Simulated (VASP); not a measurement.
**La2O: single point with PBE**

The system is La2O.

```xyz
6
Lattice="6.5434 -2.2816 1.1585 6.5434 2.2816 1.1585 -1.0383 0.0000 5.6926" Properties=species:S:1:pos:R:3 pbc="T T T"
La    6.5434    0.0000    1.1585
La    6.0243    0.0000    4.0048
La    3.2717    1.1408    0.5793
La    2.7526   -1.1408    3.4255
O     2.7526    1.1408    3.4255
O     3.2717   -1.1408    0.5793
```

The cell was generated, and may not be a known phase.

```yaml
Program: VASP 6.6.1
Task: single point
Functional: PBE
Potentials_or_basis: VASP PAW PBE potentials, release 64 (La, O)
Cutoff: 600 eV
k_mesh: 3 × 3 × 3
Occupations: gaussian, width 0.2 eV
Spin: no spin polarisation
Dipole_correction: no
Further_INCAR_settings: ALGO = Normal; EDIFF = 1e-06; NBANDS = 37
```

```yaml
Pressure: 0.2 GPa
Band_gap_on_the_k_mesh: zero (bands 28 and 29 overlap by 0.38 eV)
```

Stress tensor (GPa, compression positive):
```
 0.68  0.00  0.20
 0.00 -0.17  0.00
 0.20  0.00 -0.04
```

Levels at points of the mesh, in eV from the Fermi level:
| k point | band 25 | band 26 | band 27 | band 28 | band 29 | band 30 | band 31 | band 32 |
| --- | --- | --- | --- | --- | --- | --- | --- | --- |
| (0.00, 0.00, 0.00) | -2.30 | -2.09 | -0.82 | -0.46 | -0.21 | 0.02 | 0.05 | 1.04 |

Wall time 3.9 min on 1 thread of Intel Xeon 8481C, on a shared host, peak memory 0.42 GiB.

Caveat: the k points lie up to 0.49 Å⁻¹ apart; spin-orbit coupling is left out, which moves the levels of the heavy elements.
